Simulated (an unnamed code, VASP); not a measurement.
# Si3Sn in VASP and in the unnamed code

The input INCAR:

```
PREC = Accurate
ENCUT = 520
EDIFF = 1E-6
ISMEAR = 0
SIGMA = 0.01
LREAL = F
LASPH = T
NELM = 80
ALGO = Normal
ISIF = 2
LWAVE = F
LCHARG = F
GGA = PE
NBANDS = 21
```

File KPOINTS:

```
regular mesh
0
Gamma
  6 6 6
```

The input POSCAR:

```
Si3Sn
1.0
    2.0560096213      1.1870377083      6.7481462571
   -2.0560096213      1.1870377083      6.7481462571
    0.0000000000     -2.3740754166      6.7481462571
Si Sn
3 1
Direct
    1.0062959830      0.0062959830      0.0062959830
    0.4929565799      0.4929565799      0.4929565799
    0.3753514301      0.3753514301      0.3753514301
    0.8753960070      0.8753960070      0.8753960070
```

Input for the unnamed code:

```yaml
crystal:
  lattice:
    - [2.0560096213, 1.1870377083, 6.7481462571]
    - [-2.0560096213, 1.1870377083, 6.7481462571]
    - [0.0, -2.3740754166, 6.7481462571]
  atoms:
    - { symbol: Si, position: [1.006295983, 0.006295983, 0.006295983] }
    - { symbol: Si, position: [0.4929565799, 0.4929565799, 0.4929565799] }
    - { symbol: Si, position: [0.3753514301, 0.3753514301, 0.3753514301] }
    - { symbol: Sn, position: [0.875396007, 0.875396007, 0.875396007] }
kpoints:
  mp_grid: { grid: [6, 6, 6] }
hamiltonian:
  xc: pbe
scf:
  occupations: { method: fixed }
  n_extra_bands: 5
output:
  forces: true
  stress: true
  eigenvalues: true
```

Alike in both runs: task single point; functional PBE; k mesh 6 × 6 × 6; no spin polarisation.

|  | VASP | unnamed code |
| --- | --- | --- |
| version | VASP 6.6.1 | unnamed code |
| potentials or method | VASP PAW PBE potentials, release 64 (Si, Sn_d) | plane waves, PAW |
| plane-wave cutoff (eV) | 520 | 420 |
| occupations | gaussian, width 0.01 eV | fixed |
| valence electrons in the cell | 26 | 26 |

The unnamed code gave:

| Item | Value |
| --- | --- |
| gap on the k mesh at the Fermi level (eV) | 0.15 |
| pressure (GPa) | -1.9 |
| traceless stress, the component that is largest in VASP (GPa) | -0.14 |
| rms of the force components (eV/Å) | 0.028 |

Task: Estimate VASP's values.

Result: gap on the k mesh at the Fermi level (eV): 0.15; pressure (GPa): -2.0; traceless stress, the component that is largest in VASP (GPa): -0.14; rms of the force components (eV/Å): 0.030.

Atom by atom the forces differ by 0.002 eV/Å (rms over components).

How long it took:

- unnamed code: 1.6 s of wall time on 2 threads of an Intel Xeon 6975P-C (Granite Rapids), started by `dft run input.yaml --threads 2 --pin off --max-ram 2764MiB --backend cpu --events-out ev --progress --plain --runs-dir out`.

Each run was timed once on a host shared with other jobs, which can slow it. A run may also have computed things that aren't shown. The unnamed code was a development build. These times show the scale of the cost.
